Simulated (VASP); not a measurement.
A run of VASP 6.6.1 is set up as follows.

The input POSCAR:

```
Ga2GeO4
1.0
    4.3422469432      0.0000000000      0.0000000000
    0.0000000000      4.3422469432      0.0000000000
    0.0000000000      0.0000000000      5.2194122659
Ga Ge O
2 1 4
Direct
    0.0000000000      0.5000000000      0.5000000000
    0.5000000000      0.0000000000      0.5000000000
    0.0000000000      0.0000000000      0.0000000000
    0.2458454947      0.2458454947      0.2998494925
    0.7541545053      0.7541545053      0.2998494925
    0.2458454947      0.7541545053      0.7001505075
    0.7541545053      0.2458454947      0.7001505075
```

Contents of INCAR.step1:

```
ALGO = Normal
EDIFF = 1E-5
ENCUT = 660
GGA = PE
GGA_COMPAT = F
ISMEAR = -1
LASPH = T
LCHARG = F
LREAL = F
LWAVE = T
NBANDS = 41
NELM = 120
PREC = Accurate
SIGMA = 0.03
```

File INCAR.step2:

```
ALGO = Normal
BPARAM = 11.95
CPARAM = 0.0093
EDIFF = 1E-6
ENCUT = 660
GGA_COMPAT = F
ISIF = 2
ISMEAR = -1
ISTART = 1
IVDW_NL = 2
LASPH = T
LCHARG = F
LMIXTAU = T
LREAL = F
LUSE_VDW = T
LWAVE = F
METAGGA = R2SCAN
NBANDS = 41
NELM = 120
PREC = Accurate
SIGMA = 0.03
```

KPOINTS

```
k-points
0
Gamma
  6 6 4
```

Potentials or basis: VASP PAW PBE potentials, release 64 (Ga_d, Ge_d, O).

The run is started by

```bash
$ cat potpaw_PBE.64/Ga_d/POTCAR potpaw_PBE.64/Ge_d/POTCAR potpaw_PBE.64/O/POTCAR > POTCAR
$ cp INCAR.step1 INCAR
$ mpirun -np 1 vasp_std > vasp.out
$ cp INCAR.step2 INCAR
$ mpirun -np 1 vasp_std > vasp.out
```

Task: Estimate the band gap on the k mesh.

Result: 1.68 eV.

Task: Estimate the largest force.

Result: 0.142 eV/Å.

Stress tensor (GPa, compression positive):
```
0.93 0.00 0.00
0.00 0.93 0.00
0.00 0.00 0.62
```

Caveat: the PAW data sets were made with another functional, which shifts forces and pressure a little. A k mesh can miss the band edges.

Time and hardware: the VASP run behind this (7 atoms in its input) took 8.3 min on one MPI rank of virtual AMD Turin. The host was shared with other jobs, which can slow a run.
